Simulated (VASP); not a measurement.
# GaSi16O32 (a cell with a defect) in VASP: further runs

GaSi16O32 (a cell with a defect) is run at these levels: PBEsol; tasks: single point.

Everything below comes from runs of VASP 6.6.1. Logs are shortened: lines on timing, memory, paths and dates and some standing lists are left out, and cuts for length are marked.

### Step 1. The cell of the first run

The cell holds a defect, 49 atoms: a = 8.753 Å, b = 8.753 Å, c = 7.140 Å, α = 89.64°, β = 89.64°, γ = 89.93°.

### Step 2. Single point, PBEsol, collinear spin

The input, INCAR:

```
SYSTEM = GaSi16O32
PREC     = Accurate       ! precision mode
ENCUT    = 520            ! plane-wave cutoff, eV
EDIFF    = 1E-6           ! SCF threshold, eV
ISMEAR   = -1             ! smearing method
SIGMA    = 0.02           ! smearing width, eV
LREAL    = Auto         
LASPH    = .TRUE.         ! aspherical terms in the spheres
NELM     = 200            ! most SCF steps
ALGO     = Normal         ! electronic algorithm
ISIF     = 2              ! what is computed and relaxed
LWAVE    = .FALSE.        ! write WAVECAR
LCHARG   = .FALSE.        ! write CHGCAR
ISPIN    = 2              ! spin polarisation
MAGMOM   = 0 0 0 0 0 0 0 0 0 0 0 0 0 0 0 0 0 0 0 0 0 0 0 0 0 0 0 0 0 0 0 0 0 0 0 0 0 0 0 0 0 0 0 0 0 0 0 0 1 ! initial moments
LORBIT   = 11             ! projections on sites
GGA      = PS             ! functional
NBANDS   = 168            ! bands
GGA_COMPAT= .FALSE.
```

The input, KPOINTS:

```
regular mesh
0
G
  1 1 1
  0 0 0
```

The input, POSCAR:

```
GaSi16O32
1.0
    0.0543100000      6.1855000000      6.1923340000
    0.0543100000     -6.1855000000      6.1923340000
    7.1400000000      0.0000000000      0.0000000000
Si O Ga
16 32 1
Direct
    0.1682900564      0.8682496393      0.6211212226
    0.3522436854      0.0711346401      0.0968076083
    0.3356568246      0.5992895139      0.8373001491
    0.1556676050      0.4349174636      0.3833508858
    0.3373252646      0.1673794235      0.5369032897
    0.5912403030      0.3842077268      0.6929444562
    0.1555577312      0.3266352512      0.9874806862
    0.9365663832      0.0639125961      0.7557232474
    0.7069696307      0.3873673350      0.1112558206
    0.8525634750      0.5868937636      0.5775242405
    0.8269121253      0.1198391320      0.3682187590
    0.6372348999      0.9382776612      0.8902428449
    0.8436131265      0.6872635994      0.0070249419
    0.0766711317      0.8892974352      0.2081566172
    0.6195015619      0.8358947394      0.4945598637
    0.4497871435      0.6159499436      0.2364173416
    0.7717852166      0.2591023292      0.2397496495
    0.5114460959      0.0153827218      0.0199282811
   -0.0174409396      0.7727619543      0.0844927893
    0.4848210947      0.7704083552      0.3693317211
    0.6529536720      0.3435526534      0.8993248938
    0.3394562597      0.1121989644      0.3126429418
    0.9072293430      0.1705871960      0.5639725187
    0.1275318757      0.3265456983      0.2043331999
    0.2657248950      0.0148316770      0.6547006964
    0.2320570759      0.9271342726      0.0716028456
    0.1875872101      0.4794633721      0.8635395634
    0.2775116215      0.5717319755      0.3221537227
    0.3195756363      0.2261959580      0.9831735497
   -0.0119066424      0.9040742807      0.6752445904
    0.2194653410      0.3211062754      0.5434932151
    0.4727322586      0.5119368500      0.7162216556
    0.2312371489      0.7294345461      0.7409980280
    0.0105916549      0.5411550693      0.4687023299
    0.5207643685      0.2436485330      0.5638914195
    1.0431013850      0.1264576214      0.9211738446
    0.1305825961      0.8150866782      0.4071485577
    0.8520536702      0.6469287813      0.7869734262
    0.4258285273      0.6533768257      0.0143961285
    0.5681934727      0.8480415043      0.7121686664
    0.8551432938      0.4943317184      0.0772142874
    0.7325809549      0.4294041705      0.5445227714
    0.6882664715      1.0026145436      0.4088330885
    0.7642486707      0.0522124569      0.8361705877
    0.7737990983      0.7233262182      0.4727298493
    0.5821715143      0.4942400617      0.2376246621
    0.6826351319      0.7836778932      0.0431883109
    0.9595498059      0.0368434765      0.2784994231
   -0.0594803771      0.3860454494      0.8148269259
```

Potentials or basis: VASP PAW PBE potentials, release 64 (Si, O, Ga_d).

The run is started by

```bash
> cat potpaw_PBE.64/Si/POTCAR potpaw_PBE.64/O/POTCAR potpaw_PBE.64/Ga_d/POTCAR > POTCAR
> mpirun -np 1 vasp_gam > vasp.out
```

OUTCAR:

```text
SYSTEM = GaSi16O32
   PREC = Accurate
   ENCUT = 520
   EDIFF = 1E-6
   ISMEAR = -1
   LREAL = Auto
   LASPH = .TRUE.
   NELM = 200
   ISIF = 2
   ISPIN = 2
   LORBIT = 11
   GGA = PS

 ion  position               nearest neighbor table
   1  0.168  0.868  0.621-  25 1.56  33 1.58  37 1.64  30 1.65   8 2.82   5 3.06  14 3.06
   2  0.352  0.071  0.097-  18 1.57  22 1.59  29 1.60  26 1.65   7 2.93  14 2.99  12 3.12
   3  0.336  0.599  0.837-  39 1.57  33 1.61  32 1.66  27 1.68  16 3.03   7 3.05   6 3.10
   4  0.156  0.435  0.383-  31 1.61  24 1.62  28 1.66  34 1.69   7 2.99   5 3.03
   5  0.337  0.167  0.537-  22 1.68  25 1.69  31 1.70  35 1.75   4 3.03   1 3.06   6 3.14
   6  0.591  0.384  0.693-  32 1.53  21 1.61  35 1.66  42 1.67  10 3.00   3 3.10   5 3.14
   7  0.156  0.327  0.987-  24 1.57  27 1.62  29 1.68  36 2.07  49 2.31   2 2.93   4 2.99   3 3.05

   8  0.937  0.064  0.756-  30 1.58  36 1.61  44 1.61  23 1.67   1 2.82  49 2.85  11 2.97  12 2.99

   9  0.707  0.387  0.111-  17 1.55  41 1.62  21 1.64  46 1.70  49 2.93  13 2.97  16 3.14
  10  0.853  0.587  0.578-  45 1.57  38 1.59  34 1.63  42 1.75  49 2.56   6 3.00  15 3.04
  11  0.827  0.120  0.368-  48 1.51  17 1.60  43 1.61  23 1.63   8 2.97
  12  0.637  0.938  0.890-  44 1.54  18 1.59  40 1.62  47 1.78  13 2.96  15 2.97   8 2.99   2 3.12

  13  0.844  0.687  0.007-  19 1.54  38 1.61  47 1.66  41 1.76  12 2.96   9 2.97  14 3.07
  14  0.077  0.889  0.208-  19 1.59  37 1.63  26 1.70  48 1.72   2 2.99   1 3.06  13 3.07
  15  0.620  0.836  0.495-  20 1.59  40 1.62  45 1.68  43 1.69  12 2.97  10 3.04  16 3.07
  16  0.450  0.616  0.236-  46 1.57  39 1.63  28 1.67  20 1.69   3 3.03  15 3.07   9 3.14
  17  0.772  0.259  0.240-   9 1.55  11 1.60
  18  0.511  0.015  0.020-   2 1.57  12 1.59
  19  0.983  0.773  0.084-  13 1.54  14 1.59
  20  0.485  0.770  0.369-  15 1.59  16 1.69
  21  0.653  0.344  0.899-   6 1.61   9 1.64
  22  0.339  0.112  0.313-   2 1.59   5 1.68
  23  0.907  0.171  0.564-  11 1.63   8 1.67
  24  0.128  0.327  0.204-   7 1.57   4 1.62
  25  0.266  0.015  0.655-   1 1.56   5 1.69
  26  0.232  0.927  0.072-   2 1.65  14 1.70
  27  0.188  0.479  0.864-   7 1.62   3 1.68  49 2.34
[... 8 lines left out ...]
  36  0.043  0.126  0.921-   8 1.61   7 2.07
  37  0.131  0.815  0.407-  14 1.63   1 1.64
  38  0.852  0.647  0.787-  10 1.59  13 1.61  49 2.42
  39  0.426  0.653  0.014-   3 1.57  16 1.63
  40  0.568  0.848  0.712-  15 1.62  12 1.62
  41  0.855  0.494  0.077-   9 1.62  13 1.76  49 2.23
  42  0.733  0.429  0.545-   6 1.67  10 1.75
  43  0.688  0.003  0.409-  11 1.61  15 1.69
  44  0.764  0.052  0.836-  12 1.54   8 1.61
  45  0.774  0.723  0.473-  10 1.57  15 1.68
  46  0.582  0.494  0.238-  16 1.57   9 1.70
  47  0.683  0.784  0.043-  13 1.66  12 1.78
  48  0.960  0.037  0.278-  11 1.51  14 1.72
  49  0.941  0.386  0.815-  41 2.23   7 2.31  27 2.34  38 2.42  10 2.56   8 2.85   9 2.93

  LATTYP: Found a base centered monoclinic cell.
 ALAT       =    12.3851443179
 B/A-ratio  =     0.9988579610
 C/A-ratio  =     0.5764971176
 COS(beta)  =    -0.0087701844

  Lattice vectors:

 A1 = (  -0.0543100000,  -6.1855000000,  -6.1923340000)
 A2 = (  -0.0543100000,   6.1855000000,  -6.1923340000)
 A3 = (   7.1400000000,   0.0000000000,   0.0000000000)

Analysis of symmetry for initial positions (statically):
=====================================================================
 Subroutine PRICEL returns:
 Original cell was already a primitive cell.

 Routine SETGRP: Setting up the symmetry group for a
 base centered monoclinic supercell.

 Subroutine GETGRP returns: Found  1 space group operations
 (whereof  1 operations were pure point group operations)
 out of a pool of  4 trial point group operations.

The static configuration has the point symmetry C_1 .

Analysis of symmetry for dynamics (positions and initial velocities):
=====================================================================
 Subroutine PRICEL returns:
 Original cell was already a primitive cell.

 Routine SETGRP: Setting up the symmetry group for a
 base centered monoclinic supercell.

 Subroutine GETGRP returns: Found  1 space group operations
 (whereof  1 operations were pure point group operations)
 out of a pool of  4 trial point group operations.

[... 178 lines left out ...]
   ISPIN  =      2    spin polarized calculation?
   LNONCOLLINEAR =      F non collinear calculations
   LSORBIT =      F    spin-orbit coupling
   LASPH  =      T    aspherical Exc in radial PAW
   ENCUT  =  520.0 eV  38.22 Ry    6.18 a.u.  16.27 16.27 13.28*2*pi/ulx,y,z
   NELM   =    200;   NELMIN=  2; NELMDL= -5     # of ELM steps
   EDIFF  = 0.1E-05   stopping-criterion for ELM
   LREAL  =      T    real-space projection
   EDIFFG = 0.1E-04   stopping-criterion for IOM
   NSW    =      0    number of steps for IOM
   IBRION =     -1    ionic relax: 0-MD 1-quasi-New 2-CG
   NFREE  =      0    steps in history (QN), initial steepest desc. (CG)
   ISIF   =      2    stress and relaxation
   ISYM   =      2    0-nonsym 1-usesym 2-fastsym
   POTIM  = 0.5000    time-step for ionic-motion
   TEBEG  =    0.0;   TEEND  =   0.0 temperature during run
   PSTRESS=    0.0 pullay stress
   NELECT =     269.0000    total number of electrons
   NUPDOWN=      -1.0000    fix difference up-down
   EMIN   =  10.00;   EMAX   =-10.00  energy-range for DOS
   EFERMI =   0.00;   METHOD = LEGACY
   ISMEAR =    -1;   SIGMA  =   0.02  broadening in eV -4-tet -1-fermi 0-gaus
   EFERMI_NEDOS =   21; number of points for ismear=-14 and -15
   IALGO  =     38    algorithm
   IMIX   =      4    mixing-type and parameters
     AMIX     =   0.40;   BMIX     =  1.00
     AMIX_MAG =   1.60;   BMIX_MAG =  1.00
  volume/ion in A,a.u.               =      11.16        75.33
  Fermi-wavevector in a.u.,A,eV,Ry     =   1.292230  2.441960 22.719800  1.669858
  Thomas-Fermi vector in A             =   2.423951
   LORBIT       =     11    0 simple, 1 ext, 2 COOP (PROOUT), +10 PAW based schemes
   GGA     = PS    functional components
   LHFCALC =     F    Hartree Fock is set to
   AEXX    =    0.0000 exact exchange contribution
   IVDW    =     0    specifies the selected vdW correction
   LEPSILON=     F    determine dielectric tensor
   LRPA    =     F    only Hartree local field effects (RPA)
 spin polarized calculation
  energy-cutoff  :      520.00
  volume of cell :      546.96
 maximum number of plane-waves:      7348
 NGX is ok and might be reduce to    70

 number of electron     268.9999983 magnetization       1.0000174

 Free energy of the ion-electron system (eV)
  ---------------------------------------------------
  ext. energy  EPLUGINS =         0.00000000
  ---------------------------------------------------
  free energy    TOTEN  =      -384.49984820 eV

  energy without entropy =     -384.49984819  energy(sigma->0) =     -384.49984820

 E-fermi :   7.2485     XC(G=0): -10.3478

 val. band max:        6.8638255292   @ k =   0.0000   0.0000   0.0000
 cond. band min:       7.6328858914   @ k =   0.0000   0.0000   0.0000
 fundamental gap:      0.7690603622
 Fermi energy:         7.2485405484

 spin component 1

 k-point     1 :       0.0000    0.0000    0.0000
  band No.  band energies     occupation
      1     -17.2640      1.00000
      2     -16.7775      1.00000
      3     -16.7328      1.00000
      4     -16.5904      1.00000
      5     -16.4018      1.00000
      6     -16.3281      1.00000
[... 138 lines left out ...]
    145      10.6753      0.00000
    146      10.7103      0.00000
 Fermi energy:         7.2485405484

 spin component 2

 k-point     1 :       0.0000    0.0000    0.0000
  band No.  band energies     occupation
      1     -17.2510      1.00000
      2     -16.7709      1.00000
      3     -16.7198      1.00000
      4     -16.5856      1.00000
      5     -16.3935      1.00000
      6     -16.3121      1.00000
[... 138 lines left out ...]
    145      10.6992      0.00000
    146      10.7437      0.00000
 [bands above 146 left out]

------------------------ aborting loop because EDIFF is reached ----------------------------------------

  FORCE on cell =-STRESS in cart. coord.  units (eV):
  Direction    XX          YY          ZZ          XY          YZ          ZX
  --------------------------------------------------------------------------------------
  -------------------------------------------------------------------------------------
  Total       20.2137086     21.8864441     14.0353614      4.4490336     -1.0827825      3.2770806
  in kB       59.2105631     64.1103868     41.1127748     13.0322343     -3.1717168      9.5993165
  external PRESSURE =      54.8112416 kB  Pullay stress =       0.0000000 kB

 VOLUME and BASIS-vectors are now :
 -----------------------------------------------------------------------------
  energy-cutoff  :      520.00
  volume of cell :      546.96
      direct lattice vectors                 reciprocal lattice vectors
     0.054310000  6.185500000  6.192334000     0.000000000  0.080834209  0.080744999
     0.054310000 -6.185500000  6.192334000     0.000000000 -0.080834209  0.080744999
     7.140000000  0.000000000  0.000000000     0.140056022  0.000000000 -0.001228364

 POSITION                                       TOTAL-FORCE (eV/Angst)
 -----------------------------------------------------------------------------------
      4.49110     -4.32960      6.41860        -1.438396     -0.649573     -3.135257
      0.71420      1.73880      2.62170        -0.021995     -0.459678     -1.833344
      6.02910     -1.63070      5.78950        -1.539618      0.013385     -1.303440
      2.76920     -1.72730      3.65710         0.272509     -1.895285      1.148082
      3.86090      1.05120      3.12530        -1.817862     -0.270187      1.296433
      5.00060      1.28060      6.04030        -2.974706      2.997165     -0.054528
[... 41 lines left out ...]
      2.04260      5.70740      6.17000        -3.701508      6.554289      0.440370
      5.88991      3.42970      8.21453        -0.706204      0.384025     -0.372565
 -----------------------------------------------------------------------------------
    total drift:                                0.006550     -0.004877      0.014040

  FREE ENERGIE OF THE ION-ELECTRON SYSTEM (eV)
  ---------------------------------------------------
  free  energy   TOTEN  =      -384.4998481977 eV

  energy  without entropy=     -384.4998481941  energy(sigma->0) =     -384.49984820

 total charge

# of ion       s       p       d       tot
------------------------------------------
    1        0.657   1.033   0.000   1.690
    2        0.659   1.041   0.000   1.700
    3        0.648   0.986   0.000   1.634
    4        0.634   0.959   0.000   1.592
    5        0.614   0.854   0.000   1.467
    6        0.657   1.023   0.000   1.680
[... 41 lines left out ...]
   48        1.546   3.712   0.000   5.258
   49        1.207   0.502  10.000  11.709
--------------------------------------------------
tot         61.242 133.448  10.000 204.690

 magnetization (x)

# of ion       s       p       d       tot
------------------------------------------
    1        0.000   0.000   0.000   0.000
    2        0.000   0.000   0.000   0.000
    3        0.004   0.007   0.000   0.012
    4        0.000   0.003   0.000   0.004
    5       -0.000   0.000   0.000  -0.000
    6       -0.000  -0.000   0.000  -0.001
[... 41 lines left out ...]
   48       -0.000   0.001   0.000   0.001
   49        0.020   0.202   0.012   0.235
--------------------------------------------------
tot          0.126   0.531   0.012   0.669
```

It took 8.8 min on 1 thread of Oxide Virtual Turin-like, shared host; peak memory 0.72 GiB.

Results:

| Item | Value |
| --- | --- |
| Free energy | -384.4998 eV |
| Pressure | 5.5 GPa |
| Largest force | 7.540 eV/Å |
| Band gap on the k mesh | 0.77 eV |
| Net moment | 1.00 μB per cell |
| Site moments | Si +0.00, +0.01, -0.00, +0.14 (each value once); O +0.00, -0.00, +0.01, +0.02, +0.03, +0.07, +0.06 (each value once); Ga +0.23 μB |
| Valence electrons inside the program's atomic spheres | Si 1.69, 1.70, 1.63, 1.59, 1.47, 1.68, 1.65, 1.71, 1.64, 1.73, 1.67, 1.56, 1.60 (each value once); O 5.29, 5.28, 5.30, 5.20, 5.22, 5.26, 5.21, 5.15, 5.19, 5.17, 5.24, 5.18, 5.27, 5.11, 5.08, 5.25, 5.12 (each value once); Ga 11.71 |

Forces on the atoms (eV/Å):
```
Si  -1.438 -0.650 -3.135
Si  -0.022 -0.460 -1.833
Si  -1.540  0.013 -1.303
Si   0.273 -1.895  1.148
Si  -1.818 -0.270  1.296
Si  -2.975  2.997 -0.055
Si  -2.007  2.449 -2.809
Si  -0.037 -1.141  1.842
Si   0.872 -2.552 -0.035
Si  -1.344  2.470 -2.960
Si   2.236 -1.840 -1.054
Si   2.693  1.608 -3.679
Si  -0.401 -0.499 -3.560
Si   1.016 -1.457  2.642
Si  -1.599  1.654  3.070
Si   0.819 -2.866 -0.169
O    0.045  0.627 -1.112
O   -0.321  0.611  0.747
O    0.452  0.905  1.240
O   -0.976  0.411 -1.250
O    1.548  0.401 -0.421
O    3.057  0.091  0.714
O    1.250 -0.390  0.453
O    2.755 -1.473  0.063
O   -0.734 -0.802  4.635
O    1.335 -1.005 -0.766
O    0.751  0.625  2.934
O   -0.321  1.733 -0.258
O   -1.232 -1.180  0.654
O    0.533  1.627 -0.158
O    0.727  2.086 -0.556
O    0.182 -4.536 -0.066
O   -0.162  0.995  0.690
O   -0.638  1.468 -0.079
O    1.275 -0.907 -3.059
O   -0.633 -0.395  0.350
O   -0.755  0.122  1.180
O    1.301 -0.665  1.123
O    1.342 -0.672  0.139
O   -0.494 -0.476 -0.095
O    0.294 -2.428  2.399
O    1.766 -1.488  1.217
O    0.811 -0.065 -2.310
O    0.195 -0.033  0.744
O   -1.405 -2.794  0.008
O   -0.931  2.434 -0.537
O   -1.339  0.673  1.902
O   -3.702  6.554  0.440
Ga  -0.706  0.384 -0.373
```

Caveat: the k points lie up to 0.88 Å⁻¹ apart, too coarse for converged energies, forces and pressures; the PAW data sets were made with another functional, which shifts forces and pressure a little.

(Continued in part 2 of 2.)
